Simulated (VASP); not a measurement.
Input of a VASP 6.6.1 run:

The input INCAR:

```
ALGO = Normal
EDIFF = 1E-6
ENCUT = 520
GGA = PE
ISIF = 2
ISMEAR = -1
LASPH = T
LCHARG = T
LELF = T
LREAL = F
LVHAR = T
LWAVE = F
NBANDS = 56
NELM = 60
PREC = Accurate
SIGMA = 0.0101
```

Contents of KPOINTS:

```
k-points
0
Gamma
  4 6 3
```

The input POSCAR:

```
LiCdI
1.0
    7.6846520000      0.0000000000      0.0000000000
    0.0000000000      4.5850470000      0.0000000000
    0.0000000000      0.0000000000      8.9403270000
Cd I Li
4 4 4
Direct
    0.1453000000      0.2500000000      0.0620000000
    0.3547000000      0.7500000000      0.5620000000
    0.6453000000      0.2500000000      0.4380000000
    0.8547000000      0.7500000000      0.9380000000
    0.2611100000      0.2500000000      0.3749700000
    0.2388900000      0.7500000000      0.8749700000
    0.7611100000      0.2500000000      0.1250300000
    0.7388900000      0.7500000000      0.6250300000
    0.0365400000      0.2500000000      0.6834400000
    0.4634600000      0.7500000000      0.1834400000
    0.5365400000      0.2500000000      0.8165600000
    0.9634600000      0.7500000000      0.3165600000
```

Potentials or basis: VASP PAW PBE potentials, release 64 (Cd, I, Li_sv).

Command:

```bash
$ cat potpaw_PBE.64/Cd/POTCAR potpaw_PBE.64/I/POTCAR potpaw_PBE.64/Li_sv/POTCAR > POTCAR
$ mpirun -np 1 vasp_std > vasp.out
```

Q: What does it give for the largest force?

A: 1.605 eV/Å.

Q: Predict the band gap on the k mesh.

A: Zero (bands 44 and 45 overlap by 0.28 eV).

Forces on the atoms (eV/Å):
```
Cd   0.063  0.000  0.247
Cd  -0.063  0.000  0.247
Cd   0.063  0.000 -0.247
Cd  -0.063  0.000 -0.247
I   -1.497  0.000 -0.579
I    1.497  0.000 -0.579
I   -1.497  0.000  0.579
I    1.497  0.000  0.579
Li   0.040  0.000  0.070
Li  -0.040  0.000  0.070
Li   0.040  0.000 -0.070
Li  -0.040  0.000 -0.070
```

Caveat: spin-orbit coupling is left out, which moves the levels of the heavy elements; forces of over 1 eV/Å act on the atoms, so gaps and moduli don't describe the material at rest.

Run time: the PBE single point behind this (12 atoms in its input) took 9 min on one MPI rank of Intel Xeon 8481C. The host was shared with other jobs, which can slow a run.
